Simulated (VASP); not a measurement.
# In3PN2 in VASP: a series of runs

In3PN2 is run at these levels: PBE; tasks: relaxation of cell and atoms, single point.

All numbers are computed with VASP 6.6.1; they aren't measurements. Logs are shortened: lines on timing, memory, paths and dates and some standing lists are left out, and cuts for length are marked.

## Step 1: The cell of the first run

Symmetry: C2/m, No. 12, monoclinic system. Conventional cell: a = 6.122 Å, b = 10.591 Å, c = 3.492 Å, α = 90.00°, β = 90.38°, γ = 90.00°. In (site symmetry -1) has 4 N at 2.47 to 2.49 Å and 4 In at 3.06 Å within 3.3 Å. In (site symmetry 2/m) has 4 N at 2.49 Å and 4 In at 3.06 Å within 3.3 Å. P (site symmetry 2/m) has 2 P at 3.49 Å and 12 In at 3.51 to 3.53 Å and 6 N at 3.52 to 3.54 Å within 4.6 Å. N (site symmetry 2) has 6 In at 2.47 to 2.49 Å within 3.3 Å.

The cell was generated, and may not be a known phase.

## Step 2: Relaxation of cell and atoms, PBE

Input file INCAR:

```
PREC     = Accurate       # precision mode
ENCUT    = 600            # plane-wave cutoff, eV
EDIFF    = 1E-7           # SCF threshold, eV
ISMEAR   = 0              # smearing method
SIGMA    = 0.15           # smearing width, eV
LREAL    = False          # projectors in reciprocal space
LASPH    = True           # aspherical terms in the spheres
NELM     = 120            # most SCF steps
ALGO     = Normal         # electronic algorithm
ISIF     = 3              # what is computed and relaxed
LWAVE    = False          # write WAVECAR
LCHARG   = False          # write CHGCAR
GGA      = PE             # functional
IBRION   = 2              # ionic algorithm
NSW      = 36             # ionic steps
EDIFFG   = -0.08          # ionic threshold
GGA_COMPAT= False        
NELMIN   = 4
```

Input file KPOINTS:

```
regular mesh
0
Gamma
  2 2 3
```

Input file POSCAR:

```
In3PN2
1.0
    3.0607795100     -5.2955088900      0.0000000000
    3.0607795100      5.2955088900      0.0000000000
   -0.0231587000      0.0000000000      3.4923198900
In P N
3 1 2
Direct
    0.0000000000      0.5000000000      0.5000000000
    0.5000000000      0.0000000000      0.5000000000
    0.5000000000      0.5000000000      0.5000000000
    0.0000000000      0.0000000000      0.0000000000
    0.6680000000      0.3320000000      0.0000000000
    0.3320000000      0.6680000000      0.0000000000
```

Potentials or basis: VASP PAW PBE potentials, release 64 (In_d, P, N).

On the command line:

```bash
cat potpaw_PBE.64/In_d/POTCAR potpaw_PBE.64/P/POTCAR potpaw_PBE.64/N/POTCAR > POTCAR
mpirun -np 1 vasp_std > vasp.out
```

OUTCAR:

```text
PREC = Accurate
   ENCUT = 600
   EDIFF = 1E-7
   ISMEAR = 0
   LREAL = False
   LASPH = True
   NELM = 120
   ISIF = 3
   GGA = PE
   IBRION = 2
   NSW = 36
   EDIFFG = -0.08
   NELMIN = 4

 ion  position               nearest neighbor table
   1  0.000  0.500  0.500-   6 2.47   5 2.47   5 2.49   6 2.49   3 3.06   3 3.06   2 3.06   2 3.06

   2  0.500  0.000  0.500-   5 2.47   6 2.47   5 2.49   6 2.49   3 3.06   3 3.06   1 3.06   1 3.06

   3  0.500  0.500  0.500-   5 2.49   6 2.49   5 2.49   6 2.49   1 3.06   2 3.06   2 3.06   1 3.06

   4  0.000  0.000  0.000-
   5  0.668  0.332  0.000-   1 2.47   2 2.47   1 2.49   2 2.49   3 2.49   3 2.49
   6  0.332  0.668  0.000-   2 2.47   1 2.47   1 2.49   2 2.49   3 2.49   3 2.49

  LATTYP: Found a base centered monoclinic cell.
 ALAT       =     6.1215590200
 B/A-ratio  =     1.7301177274
 C/A-ratio  =     0.5705077194
 COS(beta)  =    -0.0066311769

  Lattice vectors:

 A1 = (   3.0607795100,  -5.2955088900,   0.0000000000)
 A2 = (   3.0607795100,   5.2955088900,   0.0000000000)
 A3 = (  -0.0231587000,   0.0000000000,   3.4923198900)

Analysis of symmetry for initial positions (statically):
=====================================================================
 Subroutine PRICEL returns:
 Original cell was already a primitive cell.

 Routine SETGRP: Setting up the symmetry group for a
 base centered monoclinic supercell.

 Subroutine GETGRP returns: Found  4 space group operations
 (whereof  4 operations were pure point group operations)
 out of a pool of  4 trial point group operations.

The static configuration has the point symmetry C_2h.

Analysis of symmetry for dynamics (positions and initial velocities):
=====================================================================
 Subroutine PRICEL returns:
 Original cell was already a primitive cell.

 Routine SETGRP: Setting up the symmetry group for a
 base centered monoclinic supercell.

 Subroutine GETGRP returns: Found  4 space group operations
 (whereof  4 operations were pure point group operations)
 out of a pool of  4 trial point group operations.

The dynamic configuration has the point symmetry C_2h.

 Subroutine INISYM returns: Found  4 space group operations
 (whereof  4 operations are pure point group operations),
 and found     1 'primitive' translations

----------------------------------------------------------------------------------------

                                     Primitive cell

[... 68 lines left out ...]
   NGXF,Y,Z  is equivalent  to a cutoff of  27.18, 27.18, 26.66 a.u.
 SYSTEM =  unknown system
   PREC   = accura    normal or accurate (medium, high low for compatibility)
   ISTART =      0    job   : 0-new  1-cont  2-samecut
   ICHARG =      2    charge: 1-file 2-atom 10-const
   ISPIN  =      1    spin polarized calculation?
   LNONCOLLINEAR =      F non collinear calculations
   LSORBIT =      F    spin-orbit coupling
   LASPH  =      T    aspherical Exc in radial PAW
   ENCUT  =  600.0 eV  44.10 Ry    6.64 a.u.  12.22 12.22  6.98*2*pi/ulx,y,z
   NELM   =    120;   NELMIN=  4; NELMDL= -5     # of ELM steps
   EDIFF  = 0.1E-06   stopping-criterion for ELM
   LREAL  =      F    real-space projection
   EDIFFG = -.8E-01   stopping-criterion for IOM
   NSW    =     36    number of steps for IOM
   IBRION =      2    ionic relax: 0-MD 1-quasi-New 2-CG
   NFREE  =      1    steps in history (QN), initial steepest desc. (CG)
   ISIF   =      3    stress and relaxation
   ISYM   =      2    0-nonsym 1-usesym 2-fastsym
   POTIM  = 0.5000    time-step for ionic-motion
   TEBEG  =    0.0;   TEEND  =   0.0 temperature during run
   PSTRESS=    0.0 pullay stress
   NELECT =      54.0000    total number of electrons
   NUPDOWN=      -1.0000    fix difference up-down
   EMIN   =  10.00;   EMAX   =-10.00  energy-range for DOS
   EFERMI =   0.00;   METHOD = LEGACY
   ISMEAR =     0;   SIGMA  =   0.15  broadening in eV -4-tet -1-fermi 0-gaus
   EFERMI_NEDOS =   21; number of points for ismear=-14 and -15
   IALGO  =     38    algorithm
   IMIX   =      4    mixing-type and parameters
     AMIX     =   0.40;   BMIX     =  1.00
     AMIX_MAG =   1.60;   BMIX_MAG =  1.00
  volume/ion in A,a.u.               =      18.87       127.33
  Fermi-wavevector in a.u.,A,eV,Ry     =   1.279121  2.417187 22.261166  1.636150
  Thomas-Fermi vector in A             =   2.411624
   LORBIT       =      0    0 simple, 1 ext, 2 COOP (PROOUT), +10 PAW based schemes
   GGA     = PE    functional components
   LHFCALC =     F    Hartree Fock is set to
   AEXX    =    0.0000 exact exchange contribution
   IVDW    =     0    specifies the selected vdW correction
   LEPSILON=     F    determine dielectric tensor
   LRPA    =     F    only Hartree local field effects (RPA)
 conjugate gradient relaxation of ions
 non-spin polarized calculation
 Gauss-broadening in eV      SIGMA  =   0.15
  energy-cutoff  :      600.00
  volume of cell :      113.21
 maximum number of plane-waves:      3788
 NGX is ok and might be reduce to    50

--------------------------------------- Ionic step        1  -------------------------------------------

 number of electron      54.0000021 magnetization

 Free energy of the ion-electron system (eV)
  ---------------------------------------------------
  ext. energy  EPLUGINS =         0.00000000
  ---------------------------------------------------
  free energy    TOTEN  =       -23.93511758 eV

  energy without entropy =      -23.87287245  energy(sigma->0) =      -23.90399502

------------------------ aborting loop because EDIFF is reached ----------------------------------------

  FORCE on cell =-STRESS in cart. coord.  units (eV):
  Direction    XX          YY          ZZ          XY          YZ          ZX
  --------------------------------------------------------------------------------------
  -------------------------------------------------------------------------------------
  Total       -0.5346469     -0.4652001    -14.4113260      0.0000000      0.0000000     -0.0203817
  in kB       -7.5664797     -6.5836484   -203.9533129      0.0000000      0.0000000     -0.2884479
  external PRESSURE =     -72.7011470 kB  Pullay stress =       0.0000000 kB
[... 187 lines left out ...]
--------------------------------------- Ionic step        6  -------------------------------------------

 number of electron      54.0000007 magnetization

 Free energy of the ion-electron system (eV)
  ---------------------------------------------------
  ext. energy  EPLUGINS =         0.00000000
  ---------------------------------------------------
  free energy    TOTEN  =       -25.31604202 eV

  energy without entropy =      -25.31603950  energy(sigma->0) =      -25.31604076

 E-fermi :   8.1149     XC(G=0): -10.9666

 val. band max:        7.6505897107   @ k =   0.5000  -0.0000   0.0000
 cond. band min:       8.5976580510   @ k =   0.5000  -0.0000   0.3333
 fundamental gap:      0.9470683403
 Fermi energy:         8.1149269645

 k-point     1 :       0.0000    0.0000    0.0000
  band No.  band energies     occupation
      1      -8.7548      2.00000
      2      -7.4726      2.00000
      3      -7.3584      2.00000
      4      -7.3571      2.00000
      5      -7.2220      2.00000
      6      -7.2192      2.00000
[... 232 lines left out ...]
  FREE ENERGIE OF THE ION-ELECTRON SYSTEM (eV)
  ---------------------------------------------------
  free  energy   TOTEN  =       -25.3160420189 eV

  energy  without entropy=      -25.3160394951  energy(sigma->0) =      -25.31604076

 reached required accuracy - stopping structural energy minimisation
```

OSZICAR:

```text
N       E                     dE             d eps       ncg     rms          rms(c)
DAV:   1     0.551438233718E+03    0.55144E+03   -0.27912E+04   384   0.238E+03
DAV:   2     0.488944384278E+02   -0.50254E+03   -0.49458E+03   400   0.545E+02
DAV:   3    -0.243366356754E+02   -0.73231E+02   -0.71360E+02   496   0.204E+02
[... 74 lines left out ...]
DAV:   6    -0.253160420461E+02    0.81211E-05   -0.48171E-05   584   0.896E-02    0.188E-02
DAV:   7    -0.253160421618E+02   -0.11577E-06   -0.10273E-05   416   0.252E-02    0.672E-03
DAV:   8    -0.253160422939E+02   -0.13203E-06   -0.73795E-07   496   0.622E-03    0.305E-03
DAV:   9    -0.253160420593E+02    0.23460E-06   -0.12472E-07   256   0.370E-03    0.970E-04
DAV:  10    -0.253160420189E+02    0.40394E-07   -0.41207E-08   224   0.262E-03
   6 F= -.25316042E+02 E0= -.25316041E+02  d E =-.122173E-02
```

CONTCAR:

```text
In3PN2
   1.00000000000000
     3.1092625744244979   -5.3827020606263920   -0.0049402021009683
     3.1092625744244979    5.3827020606263920   -0.0049402021009683
    -0.0284455280230226    0.0000000000000000    3.0100954041379322
  In              P               N
     3     1     2
Direct
     0.0000000000000000    0.5000000000000000    0.5000000000000000
     0.5000000000000000    0.0000000000000000    0.5000000000000000
     0.5000000000000000    0.5000000000000000    0.5000000000000000
     0.0000000000000000    0.0000000000000000    0.0000000000000000
     0.6672088322067977    0.3327911677932022    1.0000000000000000
     0.3327911677932022    0.6672088322067977    0.0000000000000000

  0.00000000E+00  0.00000000E+00  0.00000000E+00
  0.00000000E+00  0.00000000E+00  0.00000000E+00
  0.00000000E+00  0.00000000E+00  0.00000000E+00
  0.00000000E+00  0.00000000E+00  0.00000000E+00
  0.00000000E+00  0.00000000E+00  0.00000000E+00
  0.00000000E+00  0.00000000E+00  0.00000000E+00
```

Wall time 3.3 min (1 thread of Intel Xeon (Emerald Rapids), shared host); peak memory 0.27 GiB.

What came out:

| Property | Result |
| --- | --- |
| Free energy | -25.3160 eV |
| Relaxed volume | 16.79 Å³/atom |
| Relaxed cell | a = 6.216 Å, b = 6.216 Å, c = 3.010 Å, α = 90.32°, β = 90.32°, γ = 119.98° |
| Space group after relaxing (to 0.1 Å) | P6/mmm (No. 191) |
| Energy gained by relaxing | 230.2 meV/atom |
| Ionic steps | 6 |
| Pressure after relaxing | -0.2 GPa |
| Largest force after relaxing | 0.045 eV/Å |
| Band gap on the k mesh | 0.95 eV (least direct gap 1.22 eV) |

Forces on the atoms (eV/Å):
```
In   0.000  0.000  0.000
In   0.000  0.000  0.000
In   0.000  0.000  0.000
P    0.000  0.000  0.000
N    0.000  0.045  0.000
N    0.000 -0.045  0.000
```

Stress tensor (GPa, compression positive):
```
-0.11  0.00 -0.24
 0.00 -0.09  0.00
-0.24  0.00 -0.47
```

Step by step:
```csv
step,energy change (eV),largest force (eV/Å),pressure (GPa),volume (Å³)
1,0.0000,0.0196,-7.27,113.21
2,-1.2746,0.1026,0.90,99.29
3,-1.3119,0.1088,3.33,97.30
4,-1.3729,0.0570,-0.37,101.10
5,-1.3797,0.0686,0.44,100.16
6,-1.3809,0.0451,-0.22,100.75
```

Final structure:
```
CELL_PARAMETERS angstrom
3.10926 -5.38270 -0.00494
3.10926 5.38270 -0.00494
-0.02845 0.00000 3.01010
ATOMIC_POSITIONS crystal
In 0.00000 0.50000 0.50000
In 0.50000 0.00000 0.50000
In 0.50000 0.50000 0.50000
P 0.00000 0.00000 0.00000
N 0.66721 0.33279 0.00000
N 0.33279 0.66721 0.00000
```

Levels at points of the mesh, in eV from the valence-band top:
| k point | band 25 | band 26 | band 27 | band 28 | band 29 | band 30 |
| --- | --- | --- | --- | --- | --- | --- |
| (0.00, 0.00, 0.00) | -1.27 | -1.25 | -0.43 | 3.45 | 3.50 | 3.84 |
| (0.50, 0.00, 0.00) | -1.42 | -0.95 | 0.00 | 1.68 | 2.61 | 3.17 |
| (0.50, 0.50, 0.00) | -1.44 | -0.93 | -0.02 | 1.68 | 2.64 | 3.17 |

Caveat: the k points lie up to 0.70 Å⁻¹ apart in the final cell; spin-orbit coupling is left out, which moves the levels of the heavy elements; the relaxation stopped at a loose force limit of 0.08 eV/Å, so its end isn't a converged minimum. A k mesh can miss the band edges.

[end of part 1 of 2]
